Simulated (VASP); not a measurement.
Write the native input for VASP 6.6.1 that does the following.

```
Task                               : single point
Functional                         : r2SCAN0
Potentials or basis                : VASP PAW PBE potentials, release 64 (Ba_sv, F, Br)
Cutoff                             : 580 eV
k mesh                             : 6 × 6 × 1
Occupations                        : gaussian, width 0.01 eV
Spin                               : no spin polarisation
Dipole correction                  : yes
Grid for exact exchange (PRECFOCK) : Normal
Further INCAR settings             : ALGO = Normal; EDIFF = 1e-06; NBANDS = 19
Share of exact exchange            : 0.25
```

The system is BaBrF, a slab with vacuum.

```
Ba F Br
1.0
     4.41845    0.00000    0.00000
    -2.20922    3.82649    0.00000
     0.00000    0.00000   30.72168
Ba F Br
1 1 1
Cartesian
  0.0000 0.0000 9.3463
  0.0000 2.5510 10.1674
  2.2092 1.2755 7.4863
```

The input as run:

POSCAR

```
BaBrF
1.0
    4.4184463242      0.0000000000      0.0000000000
   -2.2092231621      3.8264867621      0.0000000000
    0.0000000000      0.0000000000     30.7216827688
Ba F Br
1 1 1
Direct
    0.0000000000      0.0000000000      0.3042248751
    0.3333333333      0.6666666667      0.3309505634
    0.6666666667      0.3333333333      0.2436826697
```

INCAR.step1

```
SYSTEM = BaBrF
ALGO = Normal
DIPOL = 0.5 0.5 0.293
EDIFF = 1E-5
ENCUT = 580
GGA = PE
GGA_COMPAT = .FALSE.
IDIPOL = 3
ISIF = 2
ISMEAR = 0
KPAR = 4
LASPH = .TRUE.
LCHARG = .FALSE.
LDIPOL = .TRUE.
LREAL = .FALSE.
LWAVE = .TRUE.
NBANDS = 19
NELM = 120
NELMDL = -8
PREC = Accurate
SIGMA = 0.01
```

INCAR.step2

```
SYSTEM = BaBrF
AEXX = 0.25
ALGO = Normal
DIPOL = 0.5 0.5 0.293
EDIFF = 1E-6
ENCUT = 580
GGA_COMPAT = .FALSE.
IDIPOL = 3
ISIF = 2
ISMEAR = 0
ISTART = 1
KPAR = 4
LASPH = .TRUE.
LCHARG = .FALSE.
LDIPOL = .TRUE.
LHFCALC = .TRUE.
LMIXTAU = .TRUE.
LREAL = .FALSE.
LWAVE = .FALSE.
METAGGA = R2SCAN
NBANDS = 19
NELM = 120
PREC = Accurate
PRECFOCK = Normal
SIGMA = 0.01
```

KPOINTS

```
k-points
0
G
  6 6 1
  0 0 0
```

Potentials or basis: VASP PAW PBE potentials, release 64 (Ba_sv, F, Br).

The run is started by

```bash
$ cat potpaw_PBE.64/Ba_sv/POTCAR potpaw_PBE.64/F/POTCAR potpaw_PBE.64/Br/POTCAR > POTCAR
$ cp INCAR.step1 INCAR
$ mpirun -np 4 vasp_std > vasp.out
$ cp INCAR.step2 INCAR
$ mpirun -np 4 vasp_std > vasp.out
```

Results of the run:

- Largest force: 0.041 eV/Å
- Band gap on the k mesh: 5.91 eV

Caveat: the PAW data sets were made with another functional, which shifts forces and pressure a little; spin-orbit coupling is left out, which moves the levels of the heavy elements.

It took 17 min on 4 MPI ranks on Intel(R) Xeon(R) Platinum 8259CL CPU @ 2.50GHz (Skylake/Cascade Lake) (shared host), peak memory 0.99 GiB a rank.
